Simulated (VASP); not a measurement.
Here is a VASP 6.6.1 calculation.

INCAR

```
SYSTEM = AlSn
PREC = Accurate
ENCUT = 500
EDIFF = 1E-6
ISMEAR = 0
SIGMA = 0.1
LREAL = .False.
LASPH = .True.
NELM = 120
ALGO = Normal
ISIF = 2
LWAVE = .False.
LCHARG = .False.
GGA = PE
NBANDS = 25
GGA_COMPAT = .False.
```

The input KPOINTS:

```
regular mesh
0
Gamma
  12 12 12
  0 0 0
```

POSCAR

```
AlSn
1.0
    0.0000000000      3.5890097574      3.5890097574
    3.5890097574      0.0000000000      3.5890097574
    3.5890097574      3.5890097574      0.0000000000
Al Sn
2 2
Direct
    0.5000000000      0.5000000000      0.5000000000
    0.7500000000      0.7500000000      0.7500000000
    0.2500000000      0.2500000000      0.2500000000
    0.0000000000      0.0000000000      0.0000000000
```

Potentials or basis: VASP PAW PBE potentials, release 64 (Al, Sn_d).

Command:

```bash
$ cat potpaw_PBE.64/Al/POTCAR potpaw_PBE.64/Sn_d/POTCAR > POTCAR
$ mpirun -np 1 vasp_std > vasp.out
```

Q: What does it give for the band gap on the k mesh?

A: Zero (bands 17 and 18 overlap by 4.86 eV).

Q: Estimate the pressure.

A: 0.0 GPa.

Caveat: spin-orbit coupling is left out, which moves the levels of the heavy elements.

The PBE single point behind this (4 atoms in its input) needed 2.9 min (wall time) on one MPI rank of Intel Xeon (Emerald Rapids). The host was shared with other jobs.
